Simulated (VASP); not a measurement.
# Fe2O3 (C2/c) in VASP: single point with PBE

Aim: the single point of Fe2O3 with PBE.

All numbers are computed with VASP 6.6.1; they aren't measurements. Logs are shortened: lines on timing, memory, paths and dates and some standing lists are left out, and cuts for length are marked.

**1. The cell of the first run**

The typed cell holds 10 atoms: a = 5.008 Å, b = 5.008 Å, c = 5.450 Å, α = 117.33°, β = 117.33°, γ = 60.00°.

**2. Single point, PBE, collinear spin, antiferromagnetic start**

Input file INCAR:

```
ALGO = Normal ; EDIFF = 1E-6
ENCUT = 600 ; GGA = PE
GGA_COMPAT = F ; ISIF = 2
ISMEAR = 0 ; ISPIN = 2
LASPH = T ; LCHARG = F
LMAXMIX = 4 ; LORBIT = 11
LREAL = F ; LWAVE = F
MAGMOM = 3.66 -3.66 3.66 -3.66 0 0 0 0 0 0 ; NBANDS = 49
NELM = 200 ; PREC = Accurate
SIGMA = 0.1
```

Input file KPOINTS:

```
k-points
0
Gamma
  4 4 4
```

Input file POSCAR:

```
Fe2O3
1.0
    4.3373321605     -2.5041670043      0.0002334315
    4.3373322182      2.5041671041      0.0002333469
   -2.8898751862     -0.0000001102      4.6207236358
Fe O
4 6
Direct
    0.3560294343      0.8560596410      0.5680963322
    0.1439402750      0.6439705701      0.9319034844
    0.6439705657      0.1439403590      0.4319036678
    0.8560597250      0.3560294299      0.0680965156
    0.5598176511      0.4401822903      0.2500000127
    0.4401823489      0.5598177097      0.7499999873
    0.9401626093      0.7500092361      0.2499196272
    0.2499908937      0.0598373037      0.2500803648
    0.0598373907      0.2499907639      0.7500803728
    0.7500091063      0.9401626963      0.7499196352
```

Potentials or basis: VASP PAW PBE potentials, release 64 (Fe, O).

Launch:

```
$ cat potpaw_PBE.64/Fe/POTCAR potpaw_PBE.64/O/POTCAR > POTCAR
$ mpirun -np 1 vasp_std > vasp.out
```

OUTCAR:

```text
EDIFF = 1E-6
   ENCUT = 600
   GGA = PE
   ISIF = 2
   ISMEAR = 0
   ISPIN = 2
   LASPH = T
   LORBIT = 11
   LREAL = F
   NELM = 200
   PREC = Accurate

 ion  position               nearest neighbor table
   1  0.356  0.856  0.568-   6 1.92   9 1.92  10 1.92   8 2.14   5 2.14   7 2.14   2 2.94   3 2.96
                             3 2.96   3 2.96
   2  0.144  0.644  0.932-   6 1.92  10 1.92   9 1.92   7 2.14   5 2.14   8 2.14   1 2.94   4 2.96
                             4 2.96   4 2.96
   3  0.644  0.144  0.432-   5 1.92   7 1.92   8 1.92  10 2.14   6 2.14   9 2.14   4 2.94   1 2.96
                             1 2.96   1 2.96
   4  0.856  0.356  0.068-   5 1.92   8 1.92   7 1.92   9 2.14   6 2.14  10 2.14   3 2.94   2 2.96
                             2 2.96   2 2.96
   5  0.560  0.440  0.250-   3 1.92   4 1.92   1 2.14   2 2.14
   6  0.440  0.560  0.750-   1 1.92   2 1.92   3 2.14   4 2.14
   7  0.940  0.750  0.250-   3 1.92   4 1.92   2 2.14   1 2.14
   8  0.250  0.060  0.250-   4 1.92   3 1.92   1 2.14   2 2.14
   9  0.060  0.250  0.750-   1 1.92   2 1.92   4 2.14   3 2.14
  10  0.750  0.940  0.750-   2 1.92   1 1.92   3 2.14   4 2.14

  LATTYP: Found a base centered monoclinic cell.
 ALAT       =     8.6746643913
 B/A-ratio  =     0.5773519162
 C/A-ratio  =     0.6282660158
 COS(beta)  =    -0.5302070131

  Lattice vectors:

 A1 = (   4.3373321605,  -2.5041670043,   0.0002334315)
 A2 = (   4.3373322182,   2.5041671041,   0.0002333469)
 A3 = (  -2.8898751862,  -0.0000001102,   4.6207236358)

Analysis of symmetry for initial positions (statically):
=====================================================================
 Subroutine PRICEL returns:
 Original cell was already a primitive cell.

 Routine SETGRP: Setting up the symmetry group for a
 base centered monoclinic supercell.

 Subroutine GETGRP returns: Found  4 space group operations
 (whereof  2 operations were pure point group operations)
 out of a pool of  4 trial point group operations.

The static configuration has the point symmetry S_2 .
 The point group associated with its full space group is C_2h.

Analysis of symmetry for dynamics (positions and initial velocities):
=====================================================================
 Subroutine PRICEL returns:
 Original cell was already a primitive cell.

 Routine SETGRP: Setting up the symmetry group for a
 base centered monoclinic supercell.

 Subroutine GETGRP returns: Found  4 space group operations
 (whereof  2 operations were pure point group operations)
 out of a pool of  4 trial point group operations.

The dynamic configuration has the point symmetry S_2 .
 The point group associated with its full space group is C_2h.

Analysis of structural, dynamic, and magnetic symmetry:
=====================================================================
 Subroutine PRICEL returns:
 Original cell was already a primitive cell.

 Routine SETGRP: Setting up the symmetry group for a
 base centered monoclinic supercell.

 Subroutine GETGRP returns: Found  4 space group operations
 (whereof  2 operations were pure point group operations)
 out of a pool of  4 trial point group operations.

The overall configuration has the point symmetry S_2 .
 The point group associated with its full space group is C_2h.

 Subroutine INISYM returns: Found  4 space group operations
 (whereof  2 operations are pure point group operations),
 and found     1 'primitive' translations

----------------------------------------------------------------------------------------

                                     Primitive cell

  volume of cell :     100.3785

  direct lattice vectors                    reciprocal lattice vectors
     4.337332160 -2.504167004  0.000233431     0.115274358 -0.199667191  0.072094440
     4.337332218  2.504167104  0.000233347     0.115274353  0.199667190  0.072094447
    -2.889875186 -0.000000110  4.620723636    -0.000011645  0.000000004  0.216409036

  length of vectors
     5.008323343  5.008323443  5.449996836     0.241563186  0.241563186  0.216409036

  position of ions in fractional coordinates (direct lattice)
     0.356029434  0.856059641  0.568096332
     0.143940275  0.643970570  0.931903484
     0.643970566  0.143940359  0.431903668
     0.856059725  0.356029430  0.068096516
[... 83 lines left out ...]
   ICHARG =      2    charge: 1-file 2-atom 10-const
   ISPIN  =      2    spin polarized calculation?
   LNONCOLLINEAR =      F non collinear calculations
   LSORBIT =      F    spin-orbit coupling
   LASPH  =      T    aspherical Exc in radial PAW
   ENCUT  =  600.0 eV  44.10 Ry    6.64 a.u.  10.00 10.00 10.88*2*pi/ulx,y,z
   NELM   =    200;   NELMIN=  2; NELMDL= -5     # of ELM steps
   EDIFF  = 0.1E-05   stopping-criterion for ELM
   LREAL  =      F    real-space projection
   EDIFFG = 0.1E-04   stopping-criterion for IOM
   NSW    =      0    number of steps for IOM
   IBRION =     -1    ionic relax: 0-MD 1-quasi-New 2-CG
   NFREE  =      0    steps in history (QN), initial steepest desc. (CG)
   ISIF   =      2    stress and relaxation
   ISYM   =      2    0-nonsym 1-usesym 2-fastsym
   POTIM  = 0.5000    time-step for ionic-motion
   TEBEG  =    0.0;   TEEND  =   0.0 temperature during run
   PSTRESS=    0.0 pullay stress
   NELECT =      68.0000    total number of electrons
   NUPDOWN=      -1.0000    fix difference up-down
   EMIN   =  10.00;   EMAX   =-10.00  energy-range for DOS
   EFERMI =   0.00;   METHOD = LEGACY
   ISMEAR =     0;   SIGMA  =   0.10  broadening in eV -4-tet -1-fermi 0-gaus
   EFERMI_NEDOS =   21; number of points for ismear=-14 and -15
   IALGO  =     38    algorithm
   IMIX   =      4    mixing-type and parameters
     AMIX     =   0.40;   BMIX     =  1.00
     AMIX_MAG =   1.60;   BMIX_MAG =  1.00
  volume/ion in A,a.u.               =      10.04        67.74
  Fermi-wavevector in a.u.,A,eV,Ry     =   1.437797  2.717043 28.126787  2.067261
  Thomas-Fermi vector in A             =   2.556835
   LORBIT       =     11    0 simple, 1 ext, 2 COOP (PROOUT), +10 PAW based schemes
   GGA     = PE    functional components
   LHFCALC =     F    Hartree Fock is set to
   AEXX    =    0.0000 exact exchange contribution
   IVDW    =     0    specifies the selected vdW correction
   LEPSILON=     F    determine dielectric tensor
   LRPA    =     F    only Hartree local field effects (RPA)
 spin polarized calculation
 Gauss-broadening in eV      SIGMA  =   0.10
  energy-cutoff  :      600.00
  volume of cell :      100.38
 maximum number of plane-waves:      3375
   NGX = 21   NGY = 21   NGZ = 21

 number of electron      68.0000003 magnetization      -0.0000000

 Free energy of the ion-electron system (eV)
  ---------------------------------------------------
  ext. energy  EPLUGINS =         0.00000000
  ---------------------------------------------------
  free energy    TOTEN  =       -75.55440717 eV

  energy without entropy =      -75.55440678  energy(sigma->0) =      -75.55440697

 E-fermi :   4.3271     XC(G=0): -11.6431

 val. band max:        4.0035508597   @ k =   0.5000  -0.0000   0.2500
 cond. band min:       4.6500831726   @ k =   0.5000  -0.0000   0.2500
 fundamental gap:      0.6465323130
 Fermi energy:         4.3270995630

 spin component 1

 k-point     1 :       0.0000    0.0000    0.0000
  band No.  band energies     occupation
      1     -15.4398      1.00000
      2     -13.9495      1.00000
      3     -13.8526      1.00000
      4     -13.8522      1.00000
      5     -13.8115      1.00000
      6     -13.8106      1.00000
[... 1165 lines left out ...]
     45      11.7867      0.00000
     46      12.0306      0.00000
 Fermi energy:         4.3270995630

 spin component 2

 k-point     1 :       0.0000    0.0000    0.0000
  band No.  band energies     occupation
      1     -15.4398      1.00000
      2     -13.9495      1.00000
      3     -13.8526      1.00000
      4     -13.8522      1.00000
      5     -13.8115      1.00000
      6     -13.8106      1.00000
[... 1165 lines left out ...]
     45      11.7867      0.00000
     46      12.0306      0.00000
 [bands above 46 left out]

------------------------ aborting loop because EDIFF is reached ----------------------------------------

  FORCE on cell =-STRESS in cart. coord.  units (eV):
  Direction    XX          YY          ZZ          XY          YZ          ZX
  --------------------------------------------------------------------------------------
  -------------------------------------------------------------------------------------
  Total       -0.1426281     -0.1537941     -0.0706737     -0.0000000      0.0000000     -0.0177594
  in kB       -2.2765387     -2.4547636     -1.1280480     -0.0000000      0.0000001     -0.2834650
  external PRESSURE =      -1.9531168 kB  Pullay stress =       0.0000000 kB

 VOLUME and BASIS-vectors are now :
 -----------------------------------------------------------------------------
  energy-cutoff  :      600.00
  volume of cell :      100.38
      direct lattice vectors                 reciprocal lattice vectors
     4.337332160 -2.504167004  0.000233431     0.115274358 -0.199667191  0.072094440
     4.337332218  2.504167104  0.000233347     0.115274353  0.199667190  0.072094447
    -2.889875186 -0.000000110  4.620723636    -0.000011645  0.000000004  0.216409036

 POSITION                                       TOTAL-FORCE (eV/Angst)
 -----------------------------------------------------------------------------------
      3.61551      1.25216      2.62530         0.000724      0.000436     -0.015223
      0.72435      1.25216      4.30625        -0.000724      0.000436      0.015223
      2.16928     -1.25216      1.99589        -0.000724     -0.000436      0.015223
      5.06044     -1.25216      0.31494         0.000724     -0.000436     -0.015223
      3.61486     -0.29959      1.15541         0.000000      0.015192     -0.000000
      2.16993      0.29959      3.46578        -0.000000     -0.015192      0.000000
      6.60860     -0.47618      1.15520         0.011858     -0.007532      0.001719
      0.62113     -0.47618      1.15562        -0.011858     -0.007532     -0.001719
     -0.82381      0.47618      3.46599        -0.011858      0.007532     -0.001719
      5.16366      0.47618      3.46557         0.011858      0.007532      0.001719
 -----------------------------------------------------------------------------------
    total drift:                                0.001269      0.000973     -0.003039

  FREE ENERGIE OF THE ION-ELECTRON SYSTEM (eV)
  ---------------------------------------------------
  free  energy   TOTEN  =       -75.5544071669 eV

  energy  without entropy=      -75.5544067797  energy(sigma->0) =      -75.55440697

 total charge

# of ion       s       p       d       tot
------------------------------------------
    1        0.368   0.527   5.977   6.873
    2        0.368   0.527   5.977   6.873
    3        0.368   0.527   5.977   6.873
    4        0.368   0.527   5.977   6.873
    5        1.568   3.426   0.000   4.994
    6        1.568   3.426   0.000   4.994
    7        1.568   3.426   0.000   4.994
    8        1.568   3.426   0.000   4.994
    9        1.568   3.426   0.000   4.994
   10        1.568   3.426   0.000   4.994
--------------------------------------------------
tot         10.883  22.664  23.908  57.456

 magnetization (x)

# of ion       s       p       d       tot
------------------------------------------
    1        0.008   0.012   3.510   3.529
    2       -0.008  -0.012  -3.510  -3.529
    3        0.008   0.012   3.510   3.529
    4       -0.008  -0.012  -3.510  -3.529
    5        0.000   0.000   0.000   0.000
    6        0.000   0.000   0.000   0.000
    7       -0.000  -0.000   0.000  -0.000
    8        0.000   0.000   0.000   0.000
    9       -0.000  -0.000   0.000  -0.000
   10        0.000   0.000   0.000   0.000
--------------------------------------------------
tot          0.000   0.000   0.000   0.000
```

Run time: 15 min. Hardware: 1 thread of Intel Xeon 8259CL, shared host; peak memory 0.45 GiB.

Results:

- Free energy: -75.5544 eV
- Pressure: -0.2 GPa
- Largest force: 0.015 eV/Å
- Band gap on the k mesh: 0.65 eV
- Net moment: 0.00 μB per cell
- Site moments: Fe +3.53, -3.53 (each value once); O +0.00, -0.00 (each value once) μB
- Valence electrons inside the program's atomic spheres: Fe 6.87; O 4.99

Forces on the atoms (eV/Å):
```
Fe   0.001  0.000 -0.015
Fe  -0.001  0.000  0.015
Fe  -0.001  0.000  0.015
Fe   0.001  0.000 -0.015
O    0.000  0.015  0.000
O    0.000 -0.015  0.000
O    0.012 -0.008  0.002
O   -0.012 -0.008 -0.002
O   -0.012  0.008 -0.002
O    0.012  0.008  0.002
```

A k mesh can miss the band edges. As with any semilocal functional, this PBE gap is likely too small.
